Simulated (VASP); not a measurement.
Set up this calculation in VASP 6.6.1, as the native input.

```yaml
Task: single point
Functional: PBE
Dispersion: D3(BJ)
Potentials_or_basis: VASP PAW PBE potentials, release 64 (Nb_sv, S, Te)
Cutoff: 400 eV
k_mesh: 12 × 12 × 1
Occupations: gaussian, width 0.1 eV
Spin: no spin polarisation
Dipole_correction: yes
Further_INCAR_settings: ALGO = Normal; EDIFF = 1e-06; NBANDS = 34; NELMDL = -8
```

The structure of NbTeS lies in POSCAR:

```
NbTeS
1.0
    3.4877321078      0.0000000000      0.0000000000
   -1.7438660539      3.0204646069      0.0000000000
    0.0000000000      0.0000000000     24.2555337289
Nb S Te
2 2 2
Direct
    0.0000000000      0.0000000000      0.2663631160
    0.0000000000      0.1666666667      0.5465951677
    0.3333333333      0.6666666667      0.3246178381
    0.3333333333      0.8333333333      0.6050754036
    0.3333333333      0.6666666667      0.1855246745
    0.3333333333      0.8333333333      0.4657232045
```

This cell differs from its parent crystal: layers slid over each other, then relaxed in part.

One way to write it, as run:

INCAR

```
PREC = Accurate ; ENCUT = 400
EDIFF = 1E-6 ; ISMEAR = 0
SIGMA = 0.1 ; LREAL = False
LASPH = True ; NELM = 120
ALGO = Normal ; ISIF = 2
LWAVE = False ; LCHARG = False
LDIPOL = True ; IDIPOL = 3
DIPOL = 0.5 0.5 0.399 ; GGA = PE
IVDW = 12 ; NBANDS = 34
GGA_COMPAT = False ; NELMDL = -8
```

KPOINTS

```
regular mesh
0
Gamma
  12 12 1
```

Potentials or basis: VASP PAW PBE potentials, release 64 (Nb_sv, S, Te).

Command:

```sh
$ cat potpaw_PBE.64/Nb_sv/POTCAR potpaw_PBE.64/S/POTCAR potpaw_PBE.64/Te/POTCAR > POTCAR
$ mpirun -np 1 vasp_std > vasp.out
```

It gave:

The largest force is 0.090 eV/Å and the band gap on the k mesh is zero (bands 25 and 26 overlap by 1.07 eV). The dispersion energy per atom is -0.400 eV.

Caveat: the cell differs from its parent crystal (layers slid over each other, then relaxed in part); spin-orbit coupling is left out, which moves the levels of the heavy elements.

It took 26 min on 1 thread of Oxide Virtual Turin-like Processor, with other jobs on the host, peak memory 0.53 GiB.
